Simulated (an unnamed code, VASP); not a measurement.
# Hg in VASP and in the unnamed code

```
Hg
1.0
     3.40596    0.00000    0.00000
    -1.70298    2.94965    0.00000
     0.00000    0.00000    5.66898
Hg
2
Direct
  0.66667 0.33333 0.75000
  0.33333 0.66667 0.25000
```

Alike in both runs: task single point; functional PBEsol; k mesh 18 × 18 × 10; occupations gaussian, width 0.15 eV; no spin polarisation.

|  | VASP | unnamed code |
| --- | --- | --- |
| version | VASP 6.6.1 | unnamed code |
| potentials or method | VASP PAW PBE potentials, release 64 (Hg) | scalar-relativistic, plane waves, PAW |
| plane-wave cutoff (eV) | 520 | 420 |
| valence electrons in the cell | 24 | 40 |

```tsv
	VASP	unnamed code	unnamed code less VASP
gap on the k mesh at the Fermi level (eV)	none	none	-
pressure (GPa)	-2.4	-2.5	-0.12
traceless stress, the component that is largest in VASP (GPa)	-0.44	-0.43	+0.014
```

VASP's potentials were made for PBE, not for PBEsol. A gap of «none» marks a metal or a gap that the smearing closes. VASP's potentials hold 24 valence electrons a cell and the unnamed code's 40, so a difference there can come from the potentials and not from the codes.

Neither program's run includes spin-orbit coupling.
